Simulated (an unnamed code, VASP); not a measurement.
ZnSe: VASP beside the unnamed code

File INCAR:

```
SYSTEM = ZnSe
PREC = Accurate
ENCUT = 500
EDIFF = 1E-6
ISMEAR = 0
SIGMA = 0.01
LREAL = .FALSE.
LASPH = .TRUE.
NELM = 200
ALGO = Normal
ISIF = 2
LWAVE = .FALSE.
LCHARG = .FALSE.
LNONCOLLINEAR = .TRUE.
MAGMOM = 0 0 0 0 0 0
LORBIT = 11
LSORBIT = .TRUE.
GGA_COMPAT = .FALSE.
LORBMOM = .TRUE.
GGA = PS
NBANDS = 30
```

File KPOINTS:

```
Automatic mesh
0
G
  8 8 8
  0 0 0
```

Contents of POSCAR:

```
ZnSe
1.0
    0.0000000000      2.8165910741      2.8165910741
    2.8165910741      0.0000000000      2.8165910741
    2.8165910741      2.8165910741      0.0000000000
Zn Se
1 1
Direct
    0.0017751956      0.0017751956      0.0017751956
    0.7500000000      0.7500000000      0.7500000000
```

Input for the unnamed code:

```yaml
crystal:
  lattice:
    - [0.0, 2.81659107405, 2.81659107405]
    - [2.81659107405, 0.0, 2.81659107405]
    - [2.81659107405, 2.81659107405, 0.0]
  atoms:
    - { symbol: Zn, position: [0.001775195571, 0.001775195571, 0.001775195571] }
    - { symbol: Se, position: [0.75, 0.75, 0.75] }
kpoints:
  mp_grid: { grid: [8, 8, 8] }
scf:
  occupations: { method: fixed }
  convergence: { dr2_threshold: 1.0e-10 }
hamiltonian:
  xc: pbesol
  pseudopotentials: { kind: all_electron, lapw: { basis_error: 0.0005 } }
magnetization:
  noncollinear: true
  spin_orbit: true
output:
  forces: true
  stress: true
  eigenstates:
    kpoints:
      - [0.0, 0.0, 0.0]
      - [0.5, 0.5, 0.0]
      - [0.5, 0.0, 0.5]
      - [0.0, 0.5, 0.5]
      - [0.0, 0.5, 0.0]
      - [0.5, 0.0, 0.0]
      - [0.0, 0.0, 0.5]
      - [0.5, 0.5, 0.5]
  eigenvalues: true
```

Change from the starting cell: atom 1 moved by [0.01, 0.01, 0.01] A.

Alike in both runs: task single point; functional PBEsol; k mesh 8 × 8 × 8; non-collinear spin, spin-orbit coupling.

|  | VASP | unnamed code |
| --- | --- | --- |
| version | VASP 6.6.1 | unnamed code |
| potentials or method | VASP PAW PBE potentials, release 64 (Zn, Se), cutoff 500 eV | all-electron LAPW |
| occupations | gaussian, width 0.01 eV | fixed |

The unnamed code gave:

* pressure (GPa): 0.0
* traceless stress, the component that is largest in VASP (GPa): -0.20
* rms of the force components (eV/Å): 0.055

Task: What did VASP give for the same quantities?

Result: Pressure (GPa): 0.3; traceless stress, the component that is largest in VASP (GPa): -0.20; rms of the force components (eV/Å): 0.056.

VASP's potentials were made for PBE, not for PBEsol. Atom by atom the forces differ by 0.001 eV/Å (rms over components). The unnamed code ran all-electron here, and VASP with PAW potentials.

How long it took:

|  | VASP | unnamed code |
| --- | --- | --- |
| wall time | not given | 230 s |
| run on | 1 core | 1 thread |
| processor | virtual AMD Turin | Arm Neoverse V2 |
| launch command | `mpirun -np 1 vasp_ncl > vasp.out` | `dft run input.yaml --threads 1 --pin off --max-ram 3072MiB --backend cpu --events-out ev --progress --plain --runs-dir out` |

Each run was timed once on a host shared with other jobs, which can slow it. A time includes anything else that the run computed. The unnamed code was a development build.
